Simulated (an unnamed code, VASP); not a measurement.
## One calculation of HfAl3N4, two programs

```
Hf Al N
1.0
    -2.37843    2.37843    4.75687
     2.37843   -2.37843    4.75687
     2.37843    2.37843   -4.75687
Hf Al N
1 3 4
Cartesian
  0.0000 0.0000 4.7569
  0.0000 0.0000 0.0000
  0.0000 2.3784 2.3784
  2.3784 0.0000 2.3784
  0.0000 0.0000 7.1353
  0.0000 0.0000 2.3784
  0.0000 2.3784 0.0000
  2.3784 0.0000 0.0000
```

Alike in both runs: task relaxation of cell and atoms; functional PBE; k mesh 6 × 6 × 6; occupations gaussian, width 0.1 eV; no spin polarisation.

```csv
,VASP,unnamed code
version,VASP 6.6.1,unnamed code
potentials or method,"VASP PAW PBE potentials, release 64 (Hf_pv, Al, N)","scalar-relativistic, plane waves, PAW"
plane-wave cutoff (eV),600,420
valence electrons in the cell,39,55
```

```csv
,VASP,unnamed code,unnamed code less VASP
"gap on the k mesh at the Fermi level, each at its own relaxed structure (eV)",none,none,-
relaxed volume (Å³/atom),9.59,9.63,+0.032
relaxed length of the cell vector where the two differ most in proportion (Å),5.148,5.154,+0.0058
```

A gap of «none» marks a metal or a gap that the smearing closes. VASP's potentials hold 39 valence electrons a cell and the unnamed code's 55, so a difference there can come from the potentials and not from the codes.

Spin-orbit coupling is off throughout. Noted on VASP's run: the volume moved by over 15 %.

Cost of the runs:

|  | VASP | unnamed code |
| --- | --- | --- |
| wall time | not given | 65 s |
| run on | 1 core | 1 thread |
| processor | AMD EPYC 9R45 (Zen 5) | Intel Xeon Platinum 8375C (Ice Lake) |
| launch command | `mpirun -np 1 vasp_std > vasp.out` | `dft run input.yaml --threads 1 --pin off --max-ram 2560MiB --backend cpu --events-out ev --progress --plain --runs-dir out` |

Each run was timed once on a shared host, so it is rough. The unnamed code's time covers its whole relaxation, of 9 steps. The unnamed code was a development build.
